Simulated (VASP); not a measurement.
# ZnSiP2 (I-42d) in VASP: further runs

The runs below take ZnSiP2 through single point, relaxation of cell and atoms, with LDA.

Everything below comes from runs of VASP 6.6.1. Logs are shortened: lines on timing, memory, paths and dates and some standing lists are left out, and cuts for length are marked.

## Step 1: The cell of the first run

The structure is tetragonal, space group I-42d (No. 122). The conventional cell has a = 5.306 Å, b = 5.306 Å, c = 10.383 Å, α = 90.00°, β = 90.00°, γ = 90.00°. Zn (site symmetry -4) has 4 P at 2.32 Å within 3.1 Å. Within 3.0 Å of Si (site symmetry -4) lie 4 P at 2.24 Å. P (site symmetry 2) has 2 Si at 2.24 Å and 2 Zn at 2.32 Å within 3.0 Å.

## Step 2: Single point, LDA

The input, INCAR:

```
PREC = Accurate ; ENCUT = 500
EDIFF = 1E-6 ; ISMEAR = 0
SIGMA = 0.02 ; LREAL = F
LASPH = T ; NELM = 120
ALGO = Normal ; ISIF = 2
LWAVE = F ; LCHARG = F
GGA = CA ; NBANDS = 36
GGA_COMPAT = F
```

The input, KPOINTS:

```
Automatic mesh
0
Gamma
  8 8 8
```

The input, POSCAR:

```
ZnSiP2
1.0
   -2.6530359928      2.6530359928      5.1913418616
    2.6530359928     -2.6530359928      5.1913418616
    2.6530359928      2.6530359928     -5.1913418616
Zn Si P
2 2 4
Direct
    0.0000000000      0.0000000000      0.0000000000
    0.7500000000      0.2500000000      0.5000000000
    0.5000000000      0.5000000000      0.0000000000
    0.2500000000      0.7500000000      0.5000000000
    0.3750000000      0.3878664051      0.5128664051
    0.8750000000      0.8621335949      0.4871335949
    0.6121335949      0.1250000000      0.9871335949
    0.1378664051      0.6250000000      0.0128664051
```

Potentials or basis: VASP PAW LDA potentials, release 64 (Zn, Si, P).

Command:

```console
$ cat potpaw_LDA.64/Zn/POTCAR potpaw_LDA.64/Si/POTCAR potpaw_LDA.64/P/POTCAR > POTCAR
$ mpirun -np 1 vasp_std > vasp.out
```

OUTCAR:

```text
PREC = Accurate
   ENCUT = 500
   EDIFF = 1E-6
   ISMEAR = 0
   LREAL = F
   LASPH = T
   NELM = 120
   ISIF = 2
   GGA = CA

 ion  position               nearest neighbor table
   1  0.000  0.000  0.000-   5 2.32   7 2.32   8 2.32   6 2.32
   2  0.750  0.250  0.500-   8 2.32   5 2.32   6 2.32   7 2.32
   3  0.500  0.500  0.000-   5 2.24   6 2.24   7 2.24   8 2.24
   4  0.250  0.750  0.500-   5 2.24   6 2.24   7 2.24   8 2.24
   5  0.375  0.388  0.513-   3 2.24   4 2.24   2 2.32   1 2.32
   6  0.875  0.862  0.487-   3 2.24   4 2.24   2 2.32   1 2.32
   7  0.612  0.125  0.987-   3 2.24   4 2.24   1 2.32   2 2.32
   8  0.138  0.625  0.013-   3 2.24   4 2.24   1 2.32   2 2.32

  LATTYP: Found a body centered tetragonal cell.
 ALAT       =     5.3060719856
 C/A-ratio  =     1.9567551574

  Lattice vectors:

 A1 = (  -2.6530359928,   2.6530359928,   5.1913418616)
 A2 = (   2.6530359928,  -2.6530359928,   5.1913418616)
 A3 = (   2.6530359928,   2.6530359928,  -5.1913418616)

Analysis of symmetry for initial positions (statically):
=====================================================================
 Subroutine PRICEL returns:
 Original cell was already a primitive cell.

 Routine SETGRP: Setting up the symmetry group for a
 body centered tetragonal supercell.

 Subroutine GETGRP returns: Found  8 space group operations
 (whereof  4 operations were pure point group operations)
 out of a pool of 16 trial point group operations.

The static configuration has the point symmetry S_4 .
 The point group associated with its full space group is D_2d.

Analysis of symmetry for dynamics (positions and initial velocities):
=====================================================================
 Subroutine PRICEL returns:
 Original cell was already a primitive cell.

 Routine SETGRP: Setting up the symmetry group for a
 body centered tetragonal supercell.

 Subroutine GETGRP returns: Found  8 space group operations
 (whereof  4 operations were pure point group operations)
 out of a pool of 16 trial point group operations.

The dynamic configuration has the point symmetry S_4 .
 The point group associated with its full space group is D_2d.

 Subroutine INISYM returns: Found  8 space group operations
 (whereof  4 operations are pure point group operations),
 and found     1 'primitive' translations

----------------------------------------------------------------------------------------

                                     Primitive cell

  volume of cell :     146.1591

  direct lattice vectors                    reciprocal lattice vectors
    -2.653035993  2.653035993  5.191341862     0.000000000  0.188463331  0.096314212
     2.653035993 -2.653035993  5.191341862     0.188463331  0.000000000  0.096314212
     2.653035993  2.653035993 -5.191341862     0.188463331  0.188463331  0.000000000

  length of vectors
     6.405250212  6.405250212  6.405250212     0.211647949  0.211647949  0.266527398

  position of ions in fractional coordinates (direct lattice)
     0.000000000  0.000000000  0.000000000
     0.750000000  0.250000000  0.500000000
     0.500000000  0.500000000  0.000000000
     0.250000000  0.750000000  0.500000000
     0.375000000  0.387866405  0.512866405
     0.875000000  0.862133595  0.487133595
     0.612133595  0.125000000  0.987133595
     0.137866405  0.625000000  0.012866405

  ion indices of the primitive-cell ions
   primitive index   ion index
                 1           1
                 2           2
                 3           3
                 4           4
                 5           5
                 6           6
                 7           7
                 8           8

----------------------------------------------------------------------------------------

 KPOINTS: Automatic mesh

Automatic generation of k-mesh.
 Grid dimensions read from file:
 generate k-points for:    8    8    8

 Generating k-lattice:

  Cartesian coordinates                     Fractional coordinates (reciprocal lattice)
     0.000000000  0.023557916  0.012039276     0.125000000 -0.000000000  0.000000000
     0.023557916  0.000000000  0.012039276    -0.000000000  0.125000000  0.000000000
     0.023557916  0.023557916  0.000000000     0.000000000  0.000000000  0.125000000

  Length of vectors
     0.026455994  0.026455994  0.033315925

  Shift w.r.t. Gamma in fractional coordinates (k-lattice)
     0.000000000  0.000000000  0.000000000

 Subroutine IBZKPT returns following result:
 ===========================================

 Found     59 irreducible k-points:

 Following reciprocal coordinates:
            Coordinates               Weight
  0.000000  0.000000  0.000000      1.000000
  0.125000 -0.000000  0.000000      8.000000
  0.250000 -0.000000  0.000000      8.000000
  0.375000 -0.000000  0.000000      8.000000
  0.500000 -0.000000  0.000000      4.000000
  0.125000  0.125000  0.000000      8.000000
[... 16 lines left out ...]
  0.250000  0.125000  0.125000     16.000000
  0.375000  0.125000  0.125000      8.000000
 [... further k-points ...]
   k-points           NKPTS =     59   k-points in BZ     NKDIM =     59   number of bands    NBANDS=     36
   number of dos      NEDOS =    301   number of ions     NIONS =      8
   total plane-waves  NPLWV = 110592
   dimension x,y,z NGX =    48 NGY =   48 NGZ =   48
   dimension x,y,z NGXF=    96 NGYF=   96 NGZF=   96
   ions per type =               2   2   4
   NGX,Y,Z   is equivalent  to a cutoff of  12.46, 12.46, 12.46 a.u.
   NGXF,Y,Z  is equivalent  to a cutoff of  24.92, 24.92, 24.92 a.u.
 SYSTEM =  unknown system
   PREC   = accura    normal or accurate (medium, high low for compatibility)
   ISTART =      0    job   : 0-new  1-cont  2-samecut
   ICHARG =      2    charge: 1-file 2-atom 10-const
   ISPIN  =      1    spin polarized calculation?
   LNONCOLLINEAR =      F non collinear calculations
   LSORBIT =      F    spin-orbit coupling
   LASPH  =      T    aspherical Exc in radial PAW
   ENCUT  =  500.0 eV  36.75 Ry    6.06 a.u.  11.68 11.68 11.68*2*pi/ulx,y,z
   NELM   =    120;   NELMIN=  2; NELMDL= -5     # of ELM steps
   EDIFF  = 0.1E-05   stopping-criterion for ELM
   LREAL  =      F    real-space projection
   EDIFFG = 0.1E-04   stopping-criterion for IOM
   NSW    =      0    number of steps for IOM
   IBRION =     -1    ionic relax: 0-MD 1-quasi-New 2-CG
   NFREE  =      0    steps in history (QN), initial steepest desc. (CG)
   ISIF   =      2    stress and relaxation
   ISYM   =      2    0-nonsym 1-usesym 2-fastsym
   POTIM  = 0.5000    time-step for ionic-motion
   TEBEG  =    0.0;   TEEND  =   0.0 temperature during run
   PSTRESS=    0.0 pullay stress
   NELECT =      52.0000    total number of electrons
   NUPDOWN=      -1.0000    fix difference up-down
   EMIN   =  10.00;   EMAX   =-10.00  energy-range for DOS
   EFERMI =   0.00;   METHOD = LEGACY
   ISMEAR =     0;   SIGMA  =   0.02  broadening in eV -4-tet -1-fermi 0-gaus
   EFERMI_NEDOS =   21; number of points for ismear=-14 and -15
   IALGO  =     38    algorithm
   IMIX   =      4    mixing-type and parameters
     AMIX     =   0.40;   BMIX     =  1.00
     AMIX_MAG =   1.60;   BMIX_MAG =  1.00
  volume/ion in A,a.u.               =      18.27       123.29
  Fermi-wavevector in a.u.,A,eV,Ry     =   1.160025  2.192129 18.308785  1.345658
  Thomas-Fermi vector in A             =   2.296612
   LORBIT       =      0    0 simple, 1 ext, 2 COOP (PROOUT), +10 PAW based schemes
   GGA     = CA    functional components
   LHFCALC =     F    Hartree Fock is set to
   AEXX    =    0.0000 exact exchange contribution
   IVDW    =     0    specifies the selected vdW correction
   LEPSILON=     F    determine dielectric tensor
   LRPA    =     F    only Hartree local field effects (RPA)
 non-spin polarized calculation
 Gauss-broadening in eV      SIGMA  =   0.02
  energy-cutoff  :      500.00
  volume of cell :      146.16
 maximum number of plane-waves:      3731
   NGX = 23   NGY = 23   NGZ = 23

 number of electron      52.0000014 magnetization

 Free energy of the ion-electron system (eV)
  ---------------------------------------------------
  ext. energy  EPLUGINS =         0.00000000
  ---------------------------------------------------
  free energy    TOTEN  =       -42.38904701 eV

  energy without entropy =      -42.38904701  energy(sigma->0) =      -42.38904701

 E-fermi :   5.0320     XC(G=0): -10.2185

 val. band max:        4.8982528616   @ k =   0.0000   0.0000   0.0000
 cond. band min:       6.0144041148   @ k =   0.0000   0.0000   0.0000
 fundamental gap:      1.1161512532
 Fermi energy:         5.0320134619

 k-point     1 :       0.0000    0.0000    0.0000
  band No.  band energies     occupation
      1      -8.3636      2.00000
      2      -5.3283      2.00000
      3      -5.3186      2.00000
      4      -5.3186      2.00000
      5      -3.7939      2.00000
      6      -2.2411      2.00000
[... 28 lines left out ...]
     35      10.1957      0.00000
     36      10.5532      0.00000

 k-point     2 :       0.1250   -0.0000    0.0000
  band No.  band energies     occupation
      1      -8.2884      2.00000
      2      -5.5068      2.00000
      3      -5.3860      2.00000
      4      -5.3534      2.00000
      5      -3.6299      2.00000
      6      -2.2576      2.00000
[... 28 lines left out ...]
     35      10.0194      0.00000
     36      10.5803      0.00000

 k-point     3 :       0.2500   -0.0000    0.0000
  band No.  band energies     occupation
      1      -8.0707      2.00000
      2      -5.9333      2.00000
      3      -5.5206      2.00000
      4      -5.4379      2.00000
      5      -3.3150      2.00000
      6      -2.4059      2.00000
[... 28 lines left out ...]
     35       9.9758      0.00000
     36      10.7195      0.00000
[... 742 lines left out ...]
 k-point    23 :       0.2500    0.1250    0.1250
  band No.  band energies     occupation
      1      -7.5507      2.00000
      2      -6.4238      2.00000
      3      -5.8439      2.00000
      4      -5.5805      2.00000
      5      -2.9273      2.00000
      6      -2.5277      2.00000
[... 28 lines left out ...]
     35      10.4180      0.00000
     36      10.6989      0.00000

 k-point    24 :       0.3750    0.1250    0.1250
  band No.  band energies     occupation
      1      -7.3336      2.00000
      2      -6.6677      2.00000
      3      -5.8725      2.00000
      4      -5.6276      2.00000
      5      -2.8396      2.00000
      6      -2.5633      2.00000
[... 28 lines left out ...]
     35      10.0584      0.00000
     36      10.5528      0.00000

 [... further k-points ...]

------------------------ aborting loop because EDIFF is reached ----------------------------------------

  FORCE on cell =-STRESS in cart. coord.  units (eV):
  Direction    XX          YY          ZZ          XY          YZ          ZX
  --------------------------------------------------------------------------------------
  -------------------------------------------------------------------------------------
  Total        0.1151857      0.1151857      0.0983269      0.0000000     -0.0000000      0.0000000
  in kB        1.2626505      1.2626505      1.0778468      0.0000000     -0.0000000      0.0000000
  external PRESSURE =       1.2010492 kB  Pullay stress =       0.0000000 kB

 VOLUME and BASIS-vectors are now :
 -----------------------------------------------------------------------------
  energy-cutoff  :      500.00
  volume of cell :      146.16
      direct lattice vectors                 reciprocal lattice vectors
    -2.653035993  2.653035993  5.191341862     0.000000000  0.188463331  0.096314212
     2.653035993 -2.653035993  5.191341862     0.188463331  0.000000000  0.096314212
     2.653035993  2.653035993 -5.191341862     0.188463331  0.188463331  0.000000000

 POSITION                                       TOTAL-FORCE (eV/Angst)
 -----------------------------------------------------------------------------------
      0.00000      0.00000      0.00000         0.000000     -0.000000      0.000000
     -0.00000      2.65304      2.59567         0.000000     -0.000000      0.000000
      0.00000      0.00000      5.19134        -0.000000     -0.000000      0.000000
      2.65304     -0.00000      2.59567        -0.000000     -0.000000     -0.000000
      1.39479      1.32652      1.29784         0.032603     -0.000000     -0.000000
      1.25825      1.32652      6.48918        -0.032603      0.000000      0.000000
      1.32652      3.91128     -1.29784         0.000000     -0.032603      0.000000
      1.32652     -1.25825      3.89351        -0.000000      0.032603     -0.000000
 -----------------------------------------------------------------------------------
    total drift:                               -0.000004     -0.000004     -0.000004

  FREE ENERGIE OF THE ION-ELECTRON SYSTEM (eV)
  ---------------------------------------------------
  free  energy   TOTEN  =       -42.3890470141 eV

  energy  without entropy=      -42.3890470141  energy(sigma->0) =      -42.38904701
```

Wall time 5.2 min (1 thread of Oxide Virtual Turin-like, shared host); peak memory 0.38 GiB.

What came out:

| Item | Value |
| --- | --- |
| Free energy | -42.3890 eV |
| Pressure | 0.1 GPa |
| Largest force | 0.033 eV/Å |
| Band gap on the k mesh | 1.12 eV |

Forces in eV/Å, atoms in the order of the input:
```
Zn   0.000  0.000  0.000
Zn   0.000  0.000  0.000
Si   0.000  0.000  0.000
Si   0.000  0.000  0.000
P    0.033  0.000  0.000
P   -0.033  0.000  0.000
P    0.000 -0.033  0.000
P    0.000  0.033  0.000
```

Levels at points of the mesh, in eV from the valence-band top:
```tsv
k point	band 24	band 25	band 26	band 27	band 28	band 29
(0.00, 0.00, 0.00)	-0.11	-0.11	0.00	1.12	1.74	2.73
(0.50, 0.00, 0.00)	-1.88	-1.59	-0.88	2.69	2.79	2.97
(0.50, 0.50, 0.00)	-1.10	-0.60	-0.60	1.95	1.95	3.09
(0.50, 0.50, 0.50)	-1.95	-1.24	-1.24	1.30	1.30	1.53
```

A k mesh can miss the band edges.

## Step 3: Relaxation of cell and atoms, LDA

This run uses another cell than the first one, of 19.33 Å³/atom.

The input, INCAR:

```
  ALGO = Normal
  EDIFF = 1E-7
  EDIFFG = -0.005
  ENCUT = 500
  GGA = CA
  GGA_COMPAT = F
  IBRION = 2
  ISIF = 3
  ISMEAR = 0
  LASPH = T
  LCHARG = F
  LREAL = F
  LWAVE = F
  NELM = 120
  NELMIN = 4
  NSW = 70
  PREC = Accurate
  SIGMA = 0.02
```

The input, KPOINTS:

```
k-points
0
Gamma
  8 8 8
```

The input, POSCAR:

```
ZnSiP2
1.0
   -2.7089149145      2.7089149145      5.2688227675
    2.7089149145     -2.7089149145      5.2688227675
    2.7089149145      2.7089149145     -5.2688227675
Zn Si P
2 2 4
Direct
    0.0000000000      0.0000000000      0.0000000000
    0.7500000000      0.2500000000      0.5000000000
    0.5000000000      0.5000000000      0.0000000000
    0.2500000000      0.7500000000      0.5000000000
    0.3750000000      0.3922484430      0.5172484430
    0.8750000000      0.8577515570      0.4827515570
    0.6077515570      0.1250000000      0.9827515570
    0.1422484430      0.6250000000      0.0172484430
```

Potentials or basis: VASP PAW LDA potentials, release 64 (Zn, Si, P).

Command:

```console
$ cat potpaw_LDA.64/Zn/POTCAR potpaw_LDA.64/Si/POTCAR potpaw_LDA.64/P/POTCAR > POTCAR
$ mpirun -np 1 vasp_std > vasp.out
```

Wall time 22 min (1 thread of Oxide Virtual Turin-like, shared host); peak memory 0.39 GiB.

The run converged. Its results:

- Free energy: -42.3906 eV
- Relaxed volume: 18.30 Å³/atom
- Relaxed cell: a = 6.407 Å, b = 6.407 Å, c = 6.407 Å, α = 131.04°, β = 131.04°, γ = 71.75°
- Space group after relaxing (to 0.1 Å): I-42d (No. 122)
- Energy gained by relaxing: 16.8 meV/atom
- Ionic steps: 7
- Pressure after relaxing: 0.0 GPa
- Band gap on the k mesh: 1.12 eV

Step by step:
| step | energy change (eV) | largest force (eV/Å) | pressure (GPa) | volume (Å³) |
| --- | --- | --- | --- | --- |
| 1 | 0.0000 | 0.1326 | -4.70 | 154.66 |
| 2 | -0.0895 | 0.2482 | 3.08 | 142.31 |
| 3 | -0.1273 | 0.2065 | 0.05 | 146.47 |
| 4 | -0.1330 | 0.0872 | 0.03 | 146.38 |
| 5 | -0.1342 | 0.0036 | 0.01 | 146.31 |
| 6 | -0.1343 | 0.0021 | 0.00 | 146.35 |
| 7 | -0.1344 | 0.0007 | -0.02 | 146.38 |

Final structure:
```cif
data_structure
_symmetry_space_group_name_H-M 'P 1'
_symmetry_Int_Tables_number 1
_cell_length_a 6.4069
_cell_length_b 6.4069
_cell_length_c 6.4069
_cell_angle_alpha 131.037
_cell_angle_beta 131.037
_cell_angle_gamma 71.754
_cell_volume 146.38
loop_
_atom_site_label
_atom_site_type_symbol
_atom_site_fract_x
_atom_site_fract_y
_atom_site_fract_z
_atom_site_occupancy
Zn1 Zn 0.00000 0.00000 0.00000 1
Zn2 Zn 0.75000 0.25000 0.50000 1
Si1 Si 0.50000 0.50000 0.00000 1
Si2 Si 0.25000 0.75000 0.50000 1
P1 P 0.37500 0.38838 0.51338 1
P2 P 0.87500 0.86162 0.48662 1
P3 P 0.61162 0.12500 0.98662 1
P4 P 0.13838 0.62500 0.01338 1
```

Levels at points of the mesh, in eV from the valence-band top:
```csv
k point,band 24,band 25,band 26,band 27,band 28,band 29
"(0.00, 0.00, 0.00)",-0.11,-0.11,0.00,1.12,1.74,2.72
"(0.50, 0.00, 0.00)",-1.87,-1.58,-0.87,2.69,2.79,2.97
"(0.50, 0.50, 0.00)",-1.09,-0.60,-0.60,1.95,1.95,3.09
"(0.50, 0.50, 0.50)",-1.95,-1.23,-1.23,1.31,1.31,1.54
```
